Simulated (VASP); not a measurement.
Here is a VASP 6.6.1 calculation.

File POSCAR:

```
HgTe
1.0
    0.0000000000      6.0869045650      6.0869045650
    6.0869045650      0.0000000000      6.0869045650
    6.0869045650      6.0869045650      0.0000000000
Hg Te
8 8
Direct
    0.0005956229     -0.0003812283     -0.0011320204
    0.0004299394      0.0017404577      0.4983427894
   -0.0006862273      0.4983741683      0.0033286213
   -0.0011597849      0.4985184945      0.5006351697
    0.4992162219     -0.0001679836      0.0001476120
    0.4995723142     -0.0016320282      0.5001860909
    0.5009360616      0.5013765153     -0.0012893253
    0.4992162219      0.5022249762      0.4988958620
    0.2482230473      0.2511999299      0.2507984122
    0.2517329594      0.2496834777      0.7506770397
    0.2497932215      0.7502536718      0.2501319815
    0.2478341797      0.7526507030      0.7493409748
    0.7502448003      0.2518556819      0.2514549856
    0.7503542977      0.2476924000      0.7490186434
    0.7519909259      0.7477464040      0.2522431531
    0.7527814756      0.7488341490      0.7477261967
```

Contents of INCAR.step1:

```
SYSTEM = HgTe
ALGO     = Normal         ! electronic algorithm
EDIFF    = 1E-4           ! SCF threshold, eV
ENCUT    = 520            ! plane-wave cutoff, eV
GGA      = PE             ! functional
ISMEAR   = -1             ! smearing method
LASPH    = .TRUE.         ! aspherical terms in the spheres
LCHARG   = .FALSE.        ! write CHGCAR
LREAL    = Auto         
LWAVE    = .TRUE.         ! write WAVECAR
NBANDS   = 86             ! bands
NELM     = 60             ! most SCF steps
PREC     = Accurate       ! precision mode
SIGMA    = 0.02           ! smearing width, eV
```

File INCAR.step2:

```
SYSTEM = HgTe
ALGO     = Normal         ! electronic algorithm
EDIFF    = 1E-6           ! SCF threshold, eV
ENCUT    = 520            ! plane-wave cutoff, eV
ISIF     = 2              ! what is computed and relaxed
ISMEAR   = -1             ! smearing method
ISTART   = 1            
LASPH    = .TRUE.         ! aspherical terms in the spheres
LCHARG   = .FALSE.        ! write CHGCAR
LMIXTAU  = .TRUE.       
LREAL    = Auto         
LWAVE    = .FALSE.        ! write WAVECAR
METAGGA  = R2SCAN         ! meta-GGA
NBANDS   = 86             ! bands
NELM     = 60             ! most SCF steps
PREC     = Accurate       ! precision mode
SIGMA    = 0.02           ! smearing width, eV
```

Contents of KPOINTS:

```
k-points
0
G
  2 2 2
  0 0 0
```

Potentials or basis: VASP PAW PBE potentials, release 64 (Hg, Te).

Command:

```sh
$ cat potpaw_PBE.64/Hg/POTCAR potpaw_PBE.64/Te/POTCAR > POTCAR
$ cp INCAR.step1 INCAR
$ mpirun -np 1 vasp_std > vasp.out
$ cp INCAR.step2 INCAR
$ mpirun -np 1 vasp_std > vasp.out
```

(1) Predict the band gap on the k mesh.

(2) Estimate the pressure.

Answers

(1) zero (filled and empty bands touch).

(2) 1.7 GPa.

Caveat: the k points lie up to 0.45 Å⁻¹ apart; semilocal functionals underestimate gaps, so a narrow gap can read as zero; the PAW data sets were made with another functional, which shifts forces and pressure a little; spin-orbit coupling is left out, which moves the levels of the heavy elements.

The r2SCAN single point behind this (16 atoms in its input) needed 53 min on one MPI rank of AMD EPYC 7R13. The host was shared with other jobs.
